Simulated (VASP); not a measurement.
MnO:

```
Mn O
1.0
     0.00000    2.22391    2.22391
     2.22391    0.00000    2.22391
     2.22391    2.22391    0.00000
Mn O
1 1
Direct
  0.00000 0.00000 0.00000
  0.50000 0.50000 0.50000
```

* Program: VASP 6.6.1
* Task: relaxation of cell and atoms
* Functional: B3LYP
* Potentials or basis: VASP PAW PBE potentials, release 64 (Mn_pv, O)
* Cutoff: 600 eV
* k mesh: 5 × 5 × 5
* Occupations: fermi-dirac, width 0.05 eV
* Spin: collinear spin, ferromagnetic start
* Starting moments: [4.0, 0.0] μB

At the start: pressure 5.5 GPa; volume 11.00 Å³/atom.

Q: How do energy, volume and symmetry change on relaxing?

A: Over 3 steps the energy falls by 6.3 meV/atom and the volume is 11.38 Å³/atom (+3.4 %); space group Fm-3m (No. 225, to 0.1 Å) before and after; moment 5.00 μB per cell.

Step by step:
| step | energy change (eV) | largest force (eV/Å) | pressure (GPa) | volume (Å³) |
| --- | --- | --- | --- | --- |
| 1 | 0.0000 | 0.0000 | 5.48 | 22.00 |
| 2 | -0.0082 | 0.0000 | -3.00 | 23.22 |
| 3 | -0.0127 | 0.0000 | -0.03 | 22.76 |

Final structure:
```xyz
2
Lattice="0.0000 2.2491 2.2491 2.2491 0.0000 2.2491 2.2491 2.2491 0.0000" Properties=species:S:1:pos:R:3 pbc="T T T"
Mn    0.0000    0.0000    0.0000
O     2.2491    2.2491    2.2491
```

Caveat: the k points lie up to 0.48 Å⁻¹ apart in the final cell; the PAW data sets were made with another functional, which shifts forces and pressure a little; a cell with one magnetic atom can't hold antiferromagnetic order, which such compounds often take.

Cost: the B3LYP cell relaxation behind this (2 atoms in its input) took 19 min on 4 MPI ranks of AMD EPYC 7R13 (Zen 3). Command: `mpirun -np 4 vasp_std > vasp.out`. The host was shared, so the time is rough.
